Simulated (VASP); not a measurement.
A run of VASP 6.6.1 is set up as follows.

The input INCAR:

```
ALGO = Normal
EDIFF = 1E-6
ENCUT = 600
GGA = PE
GGA_COMPAT = False
ISIF = 2
ISMEAR = 0
LASPH = True
LCHARG = False
LREAL = False
LWAVE = False
NBANDS = 28
NELM = 120
PREC = Accurate
SIGMA = 0.1
```

File KPOINTS:

```
k-points
0
Gamma
  12 12 6
```

POSCAR

```
InBiO2
1.0
    2.9368354092     -1.6948725326      0.0082301606
    2.9368354092      1.6948725326      0.0082301606
   -1.9786682614      0.0000000000      6.9756988067
In Bi O
1 1 2
Direct
    0.5000000000      0.5000000000      0.5000000000
    0.0000000000      0.0000000000      0.0000000000
    0.1144711361      0.1144711361      0.3434341071
    0.8855288639      0.8855288639      0.6565658929
```

Potentials or basis: VASP PAW PBE potentials, release 64 (In_d, Bi_d, O).

Command:

```bash
$ cat potpaw_PBE.64/In_d/POTCAR potpaw_PBE.64/Bi_d/POTCAR potpaw_PBE.64/O/POTCAR > POTCAR
$ mpirun -np 1 vasp_std > vasp.out
```

Problem. What does it give for the largest force?

Solution. 0.024 eV/Å.

Problem. Estimate the pressure.

Solution. 0.1 GPa.

Forces in eV/Å, atoms in the order of the input:
```
In   0.000  0.000  0.000
Bi   0.000  0.000  0.000
O    0.000  0.000 -0.024
O    0.000  0.000  0.024
```

Run time: the PBE single point behind this (4 atoms in its input) took 12 min on one MPI rank of Intel Xeon 8259CL. The host was shared with other jobs, which can slow a run.
